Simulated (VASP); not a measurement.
A run of VASP 6.6.1:

POSCAR

```
Pt
1.0
    0.0000000000      1.9584174659      1.9584174659
    1.9584174659      0.0000000000      1.9584174659
    1.9584174659      1.9584174659      0.0000000000
Pt
1
Direct
    0.0000000000      0.0000000000      0.0000000000
```

File INCAR.step1:

```
  PREC = Accurate
  ENCUT = 600
  ISMEAR = 0
  SIGMA = 0.1
  LREAL = F
  LASPH = T
  NELM = 100
  GGA = PE
  ALGO = Normal
  EDIFF = 1E-4
  LWAVE = T
  LCHARG = F
```

File INCAR.step2:

```
  PREC = Accurate
  ENCUT = 600
  EDIFF = 1E-7
  ISMEAR = 0
  SIGMA = 0.1
  LREAL = F
  LASPH = T
  NELM = 100
  ALGO = Normal
  ISIF = 3
  LWAVE = F
  LCHARG = F
  METAGGA = R2SCAN
  LMIXTAU = T
  IBRION = 2
  NSW = 70
  EDIFFG = -0.008
  PSTRESS = 50.0
  ISTART = 1
```

File KPOINTS:

```
Automatic mesh
0
Gamma
  18 18 18
```

Potentials or basis: VASP PAW PBE potentials, release 64 (Pt).

Command:

```bash
$ cat potpaw_PBE.64/Pt/POTCAR > POTCAR
$ cp INCAR.step1 INCAR
$ mpirun -np 1 vasp_std > vasp.out
$ cp INCAR.step2 INCAR
$ mpirun -np 1 vasp_std > vasp.out
```

Hardware: 1 thread of Intel(R) Xeon(R) Platinum 8259CL CPU @ 2.50GHz (Skylake/Cascade Lake), with other jobs on the host.

How long does it take, and how much memory?

It took 2.9 min on 1 thread of Intel(R) Xeon(R) Platinum 8259CL CPU @ 2.50GHz (Skylake/Cascade Lake) (shared host), peak memory 0.18 GiB. Counts: k points 195, ion steps 3.
